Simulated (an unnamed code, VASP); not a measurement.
SnO: VASP beside the unnamed code

```
CELL_PARAMETERS angstrom
3.79860 0.00000 0.00000
0.00000 3.79860 0.00000
0.00000 0.00000 4.84080
ATOMIC_POSITIONS crystal
Sn 0.50000 0.00000 0.23690
Sn 0.00000 0.50000 0.76310
O 0.00000 0.00000 0.00000
O 0.50000 0.50000 0.00000
```

Alike in both runs: task relaxation of cell and atoms; functional LDA; k mesh 8 × 8 × 7; occupations fermi-dirac, width 0.1 eV; no spin polarisation.

|  | VASP | unnamed code |
| --- | --- | --- |
| version | VASP 6.6.1 | unnamed code |
| potentials or method | VASP PAW LDA potentials, release 64 (Sn_d, O), cutoff 600 eV | PAW plane waves |
| valence electrons in the cell | 40 | 40 |

|  | VASP | unnamed code | unnamed code less VASP |
| --- | --- | --- | --- |
| gap on the k mesh at the Fermi level, each at its own relaxed structure (eV) | none | none | - |
| relaxed volume (Å³/atom) | 16.38 | 16.46 | +0.080 |
| relaxed cell length with the largest relative difference (Å) | 4.624 | 4.651 | +0.0271 |

LDA's correlation is that of Perdew and Zunger in VASP and of Perdew and Wang (1992) in the unnamed code. A gap of «none» marks a metal or a gap that the smearing closes.

Run times:

|  | VASP | unnamed code |
| --- | --- | --- |
| wall time | not given | 7 s |
| run on | 1 core | 2 threads |
| processor | Intel Xeon Platinum 8559C (Emerald Rapids) | AMD EPYC 9R45 (Zen 5) |
| launch command | `mpirun -np 1 vasp_std > vasp.out` | `dft run input.yaml --threads 2 --pin off --max-ram 5632MiB --backend cpu --events-out ev --progress --plain --runs-dir out` |

Each run was timed once on a shared host, so it is rough. The unnamed code's time covers its whole relaxation, of 8 steps. The unnamed code was a development build.
